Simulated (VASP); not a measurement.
A run of VASP 6.6.1:

POSCAR

```
KTaO3
1.0
    3.9883000000      0.0000000000      0.0000000000
    0.0000000000      3.9883000000      0.0000000000
    0.0000000000      0.0000000000      3.9883000000
K Ta O
1 1 3
Direct
    0.5000000000      0.5000000000      0.5000000000
    0.0000000000      0.0000000000      0.0000000000
    0.4601085611     -0.0398914389     -0.0564150139
    0.0000000000      0.5000000000      0.0000000000
    0.0000000000      0.0000000000      0.5000000000
```

Contents of INCAR.step1:

```
SYSTEM = KTaO3
PREC = Accurate ; ENCUT = 520
ISMEAR = 0 ; SIGMA = 0.05
LREAL = .FALSE. ; LASPH = .TRUE.
NELM = 100 ; NBANDS = 27
GGA = PE ; ALGO = Normal
EDIFF = 1E-4 ; LWAVE = .TRUE.
LCHARG = .FALSE.
```

Contents of INCAR.step2:

```
SYSTEM = KTaO3
PREC = Accurate ; ENCUT = 520
EDIFF = 1E-6 ; ISMEAR = 0
SIGMA = 0.05 ; LREAL = .FALSE.
LASPH = .TRUE. ; NELM = 100
ALGO = Normal ; ISIF = 2
LWAVE = .FALSE. ; LCHARG = .FALSE.
METAGGA = R2SCAN ; LMIXTAU = .TRUE.
NBANDS = 27 ; ISTART = 1
```

Contents of KPOINTS:

```
regular mesh
0
G
  6 6 6
  0 0 0
```

Potentials or basis: VASP PAW PBE potentials, release 64 (K_sv, Ta_pv, O).

Run with:

```console
$ cat potpaw_PBE.64/K_sv/POTCAR potpaw_PBE.64/Ta_pv/POTCAR potpaw_PBE.64/O/POTCAR > POTCAR
$ cp INCAR.step1 INCAR
$ mpirun -np 1 vasp_std > vasp.out
$ cp INCAR.step2 INCAR
$ mpirun -np 1 vasp_std > vasp.out
```

Hardware: 1 thread of Intel Xeon 8259CL, with other jobs on the host.

Q: How long does it take, and how much memory?

A: Wall time 17 min on 1 thread of Intel Xeon 8259CL, on a shared host, peak memory 0.31 GiB. Counts: k points 112.
